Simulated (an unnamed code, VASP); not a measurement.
**InP in VASP and in the unnamed code**

```
CELL_PARAMETERS angstrom
2.97989 2.97989 0.00000
-2.97989 2.97989 0.00000
0.25285 0.25285 5.95979
ATOMIC_POSITIONS crystal
In 0.99328 0.00000 0.00041
In 0.49328 0.50000 0.50041
P 0.50672 0.00000 0.74959
P 0.00672 0.50000 0.24959
```

Alike in both runs: task single point; functional PBE; k mesh 8 × 8 × 6; occupations gaussian, width 0.02 eV; no spin polarisation.

|  | VASP | unnamed code |
| --- | --- | --- |
| version | VASP 6.6.1 | unnamed code |
| potentials or method | VASP PAW PBE potentials, release 64 (In_d, P), cutoff 520 eV | scalar-relativistic, plane waves, PAW |
| valence electrons in the cell | 36 | 36 |

```tsv
	VASP	unnamed code	unnamed code less VASP
gap on the k mesh at the Fermi level (eV)	0.25	0.26	+0.003
least direct gap on the mesh (eV)	0.25	0.26	+0.003
pressure (GPa)	-0.1	0.0	+0.05
traceless stress, the component that is largest in VASP (GPa)	-1.74	-1.74	+0.003
```

How long it took:

|  | VASP | unnamed code |
| --- | --- | --- |
| wall time | not given | 28 s |
| run on | 1 core | 1 thread |
| processor | Intel Xeon 6975P-C (Granite Rapids) | Intel Xeon 6975P-C (Granite Rapids) |
| launch command | `mpirun -np 1 vasp_std > vasp.out` | `dft run input.yaml --threads 1 --pin off --max-ram 2560MiB --backend cpu --events-out ev --progress --plain --runs-dir out` |

Each run was timed once on a host shared with other jobs, which can slow it. A time includes anything else that the run computed. The unnamed code was a development build. These times show the scale of the cost.
